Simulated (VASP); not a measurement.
Wanted: the native input for a VASP 6.6.1 run.

```yaml
Task: single point
Functional: PBE
Potentials_or_basis: VASP PAW PBE potentials, release 64 (Co, Si)
Cutoff: 600 eV
k_mesh: 14 × 14 × 14
Occupations: gaussian, width 0.1 eV
Spin: no spin polarisation
Dipole_correction: no
Further_INCAR_settings: ALGO = Normal; EDIFF = 1e-06; NBANDS = 16
```

The structure of CoSi2 lies in POSCAR:

```
CoSi2
1.0
    0.0000000000      2.6802275016      2.6802275016
    2.6802275016      0.0000000000      2.6802275016
    2.6802275016      2.6802275016      0.0000000000
Co Si
1 2
Direct
    0.0000000000      0.0000000000      0.0000000000
    0.2500000000      0.2500000000      0.2500000000
    0.7500000000      0.7500000000      0.7500000000
```

The input as run:

INCAR

```
  PREC = Accurate
  ENCUT = 600
  EDIFF = 1E-6
  ISMEAR = 0
  SIGMA = 0.1
  LREAL = False
  LASPH = True
  NELM = 120
  ALGO = Normal
  ISIF = 2
  LWAVE = False
  LCHARG = False
  GGA = PE
  NBANDS = 16
  GGA_COMPAT = False
```

KPOINTS

```
Automatic mesh
0
Gamma
  14 14 14
```

Potentials or basis: VASP PAW PBE potentials, release 64 (Co, Si).

Launch:

```console
$ cat potpaw_PBE.64/Co/POTCAR potpaw_PBE.64/Si/POTCAR > POTCAR
$ mpirun -np 1 vasp_std > vasp.out
```

It gave:

```
Pressure               : -0.3 GPa
Band gap on the k mesh : zero (an odd number of electrons rules out a gap without spin polarisation)
```

Caveat: an odd number of electrons without spin polarisation forces a metal; a magnetic or distorted state may lie lower.

Run time: 66 s on 1 thread of Intel Xeon 8481C (shared host), peak memory 0.22 GiB.
